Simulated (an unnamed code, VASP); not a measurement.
# Two plane-wave programs on HfSn2Se6

```xyz
9
Lattice="6.6874 0.0000 0.0000 -3.3437 5.7914 0.0000 0.0000 0.0000 7.0982" Properties=species:S:1:pos:R:3 pbc="T T T"
Hf    0.0000    0.0000    0.0000
Sn    3.3437    1.9305    0.0000
Sn    0.0000    3.8610    0.0000
Se    1.1048    1.9135    5.5121
Se   -2.2389    3.8779    5.5121
Se    4.4779    0.0000    5.5121
Se   -1.1048    1.9135    1.5862
Se    2.2389    3.8779    1.5862
Se    2.2095    0.0000    1.5862
```

Alike in both runs: functional PBE; k mesh 6 × 6 × 6; occupations gaussian, width 0.02 eV; no spin polarisation.

The unnamed code relaxed the structure, and its values are those at the end. VASP's run is a single point on that final structure, the one shown.

```csv
,VASP,unnamed code
version,VASP 6.6.1,unnamed code
potentials or method,"VASP PAW PBE potentials, release 64 (Hf_pv, Sn_d, Se)","scalar-relativistic, plane waves, PAW"
plane-wave cutoff (eV),520,420
valence electrons in the cell,74,150
```

VASP gave:

```
gap on the k mesh at the Fermi level (eV) : 0.34
least direct gap on the mesh (eV)         : 0.47
pressure (GPa)                            : -0.1
rms of the force components (eV/Å)        : 0.013
```

Problem. Estimate the unnamed code's values.

Solution. gap on the k mesh at the Fermi level (eV): 0.34; least direct gap on the mesh (eV): 0.47; pressure (GPa): 0.0; rms of the force components (eV/Å): 0.001.

The functional is the same, so the differences come from potentials, cutoffs and numerics. VASP's potentials hold 74 valence electrons a cell and the unnamed code's 150, so a difference there can come from the potentials and not from the codes.

Neither program's run includes spin-orbit coupling.

Run times:

|  | unnamed code | VASP |
| --- | --- | --- |
| wall time | 124 s | not given |
| run on | 1 thread | 1 core |
| processor | Intel Xeon at 2.7 GHz | AMD EPYC 7R43 (Zen 3) |
| launch command | `dft run input.yaml --threads 1 --pin off --max-ram 2560MiB --backend cpu --events-out ev --progress --plain --runs-dir out` | `mpirun -np 1 vasp_std > vasp.out` |

Each run was timed once on a shared host, so it is rough. The unnamed code's time covers its whole relaxation, of 2 steps. The unnamed code was a development build. These times show the scale of the cost.
